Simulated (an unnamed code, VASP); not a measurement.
**Hf2S in VASP and in the unnamed code**

Contents of INCAR:

```
SYSTEM = Hf2S
PREC     = Accurate       ! precision mode
ENCUT    = 520            ! plane-wave cutoff, eV
EDIFF    = 1E-6           ! SCF threshold, eV
ISMEAR   = -1             ! smearing method
SIGMA    = 0.05           ! smearing width, eV
LREAL    = .False.        ! projectors in reciprocal space
LASPH    = .True.         ! aspherical terms in the spheres
NELM     = 80             ! most SCF steps
ALGO     = Normal         ! electronic algorithm
ISIF     = 2              ! what is computed and relaxed
LWAVE    = .False.        ! write WAVECAR
LCHARG   = .False.        ! write CHGCAR
GGA      = PS             ! functional
NBANDS   = 35             ! bands
```

The input KPOINTS:

```
regular mesh
0
Gamma
  9 9 3
  0 0 0
```

Contents of POSCAR:

```
Hf2S
1.0
    3.3742737662      0.0000000000      0.0000000000
   -1.6871368831      2.9222068008      0.0000000000
    0.0000000000      0.0000000000     11.7174070300
Hf S
4 2
Direct
    0.3333333333      0.6666666667      0.1001883600
    0.6666666667      0.3333333333      0.6001883600
    0.3333333333      0.6666666667      0.3998116400
    0.6666666667      0.3333333333      0.8998116400
    0.0000000000      0.0000000000      0.2500000000
    0.0000000000      0.0000000000      0.7500000000
```

Contents of input.yaml:

```yaml
crystal:
  lattice:
    - [3.3742737662, 0.0, 0.0]
    - [-1.6871368831, 2.9222068008, 0.0]
    - [0.0, 0.0, 11.71740703]
  atoms:
    - { symbol: Hf, position: [0.3333333333, 0.6666666667, 0.10018836] }
    - { symbol: Hf, position: [0.6666666667, 0.3333333333, 0.60018836] }
    - { symbol: Hf, position: [0.3333333333, 0.6666666667, 0.39981164] }
    - { symbol: Hf, position: [0.6666666667, 0.3333333333, 0.89981164] }
    - { symbol: S, position: [0.0, 0.0, 0.25] }
    - { symbol: S, position: [0.0, 0.0, 0.75] }
hamiltonian:
  xc: pbesol
  pseudopotentials: { kind: paw }
kpoints:
  mp_grid: { grid: [9, 9, 3] }
  band_path:
    path:
      - [[0.0, 0.0, 0.0], [0.5, 0.0, 0.0], [0.3333333333, 0.3333333333, 0.0], [0.0, 0.0, 0.0], [0.0, 0.0, 0.5], [0.5, 0.0, 0.5], [0.3333333333, 0.3333333333, 0.5], [0.0, 0.0, 0.5]]
      - [[0.5, 0.0, 0.5], [0.5, 0.0, 0.0]]
      - [[0.3333333333, 0.3333333333, 0.0], [0.3333333333, 0.3333333333, 0.5]]
    npoints: 14
scf:
  occupations: { method: fermi_dirac, width: 0.05 }
  n_extra_bands: 15
output:
  forces: true
  stress: true
  eigenvalues: true
  fatbands: true
```

Alike in both runs: functional PBEsol; k mesh 9 × 9 × 3; occupations fermi-dirac, width 0.05 eV; no spin polarisation.

|  | VASP | unnamed code |
| --- | --- | --- |
| version | VASP 6.6.1 | unnamed code |
| potentials or method | VASP PAW PBE potentials, release 64 (Hf_pv, S) | unnamed-code PAW |
| plane-wave cutoff (eV) | 520 | 420 |
| valence electrons in the cell | 52 | 116 |
| task | single point | band structure |

```tsv
	VASP	unnamed code	unnamed code less VASP
gap on the k mesh at the Fermi level (eV)	none	none	-
pressure (GPa)	-3.3	-2.8	+0.45
traceless stress, the component that is largest in VASP (GPa)	0.61	0.62	+0.009
rms of the force components (eV/Å)	0.075	0.072	-0.0030
```

VASP's potentials were made for PBE, not for PBEsol. Atom by atom the forces differ by 0.003 eV/Å (rms over components). A gap of «none» marks a metal or a gap that the smearing closes. VASP's potentials hold 52 valence electrons a cell and the unnamed code's 116, so a difference there can come from the potentials and not from the codes.

Neither program's run includes spin-orbit coupling.

Cost of the runs:

|  | VASP | unnamed code |
| --- | --- | --- |
| wall time | not given | 39 s |
| run on | 1 core | 1 thread |
| processor | Intel Xeon 6975P-C (Granite Rapids) | Intel Xeon at 2.3 GHz |
| launch command | `mpirun -np 1 vasp_std > vasp.out` | `dft run input.yaml --threads 1 --pin off --max-ram 3584MiB --backend cpu --events-out ev --progress --plain --runs-dir out` |

Each time is that of a single run on a shared host, so it is rough. A run may also have computed things that aren't shown. The unnamed code was a development build. These times show the scale of the cost.
